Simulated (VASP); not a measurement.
Wanted: the native input for a VASP 6.6.1 run.

- Task: single point
- Functional: PBE
- Potentials or basis: VASP PAW PBE potentials, release 64 (Ta_pv, As)
- Cutoff: 500 eV
- k mesh: 5 × 5 × 3
- Occupations: gaussian, width 0.2 eV
- Spin: no spin polarisation
- Dipole correction: no
- Further INCAR settings: ALGO = Normal; EDIFF = 1e-06; NBANDS = 21

The structure of TaAs3 lies in POSCAR:

```
TaAs3
1.0
    3.6939755850      0.0000000000      0.0000000000
    0.0000000000      3.6939755850      0.0000000000
    0.0000000000      0.0000000000      7.1857396260
Ta As
1 3
Direct
    0.0000000000      0.0000000000      0.0000000000
    0.0000000000      0.0000000000      0.6514124576
    0.0000000000      0.0000000000      0.3485875424
    0.5000000000      0.5000000000      0.0000000000
```

The cell was generated, and may not be a known phase.

One way to write it, as run:

INCAR

```
PREC = Accurate
ENCUT = 500
EDIFF = 1E-6
ISMEAR = 0
SIGMA = 0.2
LREAL = False
LASPH = True
NELM = 120
ALGO = Normal
ISIF = 2
LWAVE = False
LCHARG = True
GGA = PE
LELF = True
LVHAR = True
NBANDS = 21
GGA_COMPAT = False
```

KPOINTS

```
regular mesh
0
Gamma
  5 5 3
```

Potentials or basis: VASP PAW PBE potentials, release 64 (Ta_pv, As).

The run is started by

```sh
$ cat potpaw_PBE.64/Ta_pv/POTCAR potpaw_PBE.64/As/POTCAR > POTCAR
$ mpirun -np 1 vasp_std > vasp.out
```

It gave:

```json
{"Pressure": "0.3 GPa", "Largest force": "0.099 eV/Å", "Band gap on the k mesh": "zero (bands 13 and 14 overlap by 0.39 eV)"}
```

Caveat: spin-orbit coupling is left out, which moves the levels of the heavy elements.

Run time: 15 s on 1 thread of Intel Xeon 8481C, on a shared host, peak memory 0.19 GiB.
